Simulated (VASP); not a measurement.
A run of VASP 6.6.1:

File INCAR:

```
SYSTEM = Bi
  PREC = Accurate
  ENCUT = 520
  EDIFF = 1E-6
  ISMEAR = -1
  SIGMA = 0.05
  LREAL = .False.
  LASPH = .True.
  NELM = 60
  ALGO = Normal
  ISIF = 2
  LWAVE = .False.
  LCHARG = .False.
  GGA = PE
  IBRION = 2
  NSW = 80
  EDIFFG = -0.02
```

Contents of KPOINTS:

```
Automatic mesh
0
Gamma
  9 9 9
  0 0 0
```

POSCAR

```
Bi
1.0
    2.2675000000      1.3091417354      3.9380000000
   -2.2675000000      1.3091417354      3.9380000000
    0.0000000000     -2.6182834708      3.9380000000
Bi
2
Direct
    0.2340000000      0.2340000000      0.2340000000
    0.7660000000      0.7660000000      0.7660000000
```

Potentials or basis: VASP PAW PBE potentials, release 64 (Bi_d).

The run is started by

```bash
$ cat potpaw_PBE.64/Bi_d/POTCAR > POTCAR
$ mpirun -np 1 vasp_std > vasp.out
```

Hardware: 1 thread of Intel Xeon 8481C, with other jobs on the host.

Question: Estimate the wall time of this run.

Answer: It took 2.7 min on 1 thread of Intel Xeon 8481C, on a shared host, peak memory 0.26 GiB. Counts: scf iterations 22, k points 85, ion steps 3.
